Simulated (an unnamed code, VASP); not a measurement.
Two plane-wave programs on ZrO2

```
CELL_PARAMETERS angstrom
3.58934 0.00000 0.00000
0.00000 3.58934 0.00000
0.00000 0.00000 28.97751
ATOMIC_POSITIONS crystal
O 0.75000 0.75000 0.24200
O 0.25000 0.25000 0.30655
O 0.75000 0.75000 0.33158
O 0.25000 0.25000 0.39952
O 0.75000 0.75000 0.42041
O 0.25000 0.25000 0.49008
O 0.75000 0.75000 0.50992
O 0.25000 0.25000 0.57959
O 0.75000 0.75000 0.60048
O 0.25000 0.25000 0.66842
O 0.75000 0.75000 0.69345
O 0.25000 0.25000 0.75800
Zr 0.75000 0.25000 0.27436
Zr 0.25000 0.75000 0.36509
Zr 0.75000 0.25000 0.45512
Zr 0.25000 0.75000 0.54488
Zr 0.75000 0.25000 0.63491
Zr 0.25000 0.75000 0.72564
```

Alike in both runs: functional PBEsol; k mesh 5 × 5 × 1; occupations gaussian, width 0.03 eV; no spin polarisation.

The unnamed code relaxed the structure, and its values are those at the end. VASP's run is a single point on that final structure, the one shown.

|  | VASP | unnamed code |
| --- | --- | --- |
| version | VASP 6.6.1 | unnamed code |
| potentials or method | VASP PAW PBE potentials, release 64 (O, Zr_sv) | scalar-relativistic, plane waves, PAW |
| plane-wave cutoff (eV) | 520 | 420 |
| valence electrons in the cell | 144 | 144 |

VASP gave:

- gap on the k mesh at the Fermi level (eV): 3.69
- least direct gap on the mesh (eV): 3.82
- rms of the force components (eV/Å): 0.017

**Question.** Estimate the unnamed code's values.

**Answer.** gap on the k mesh at the Fermi level (eV): 3.70; least direct gap on the mesh (eV): 3.83; rms of the force components (eV/Å): 0.005.

VASP's potentials were made for PBE, not for PBEsol, and the unnamed code warns of the same on its side. With one functional, cell and mesh, what is left measures potentials, basis and numerics.

How long it took:

|  | unnamed code | VASP |
| --- | --- | --- |
| wall time | 5.6 s | not given |
| run on | 2 threads | 1 core |
| processor | AMD EPYC 7R13 (Zen 3) | virtual AMD Turin |
| GPUs | 1 NVIDIA H100 GPU | none |
| launch command | not recorded | `mpirun -np 1 vasp_std > vasp.out` |

Each run was timed once on a host shared with other jobs, which can slow it. The unnamed code's time covers its whole relaxation, of 4 steps. The unnamed code was a development build. These times show the scale of the cost.
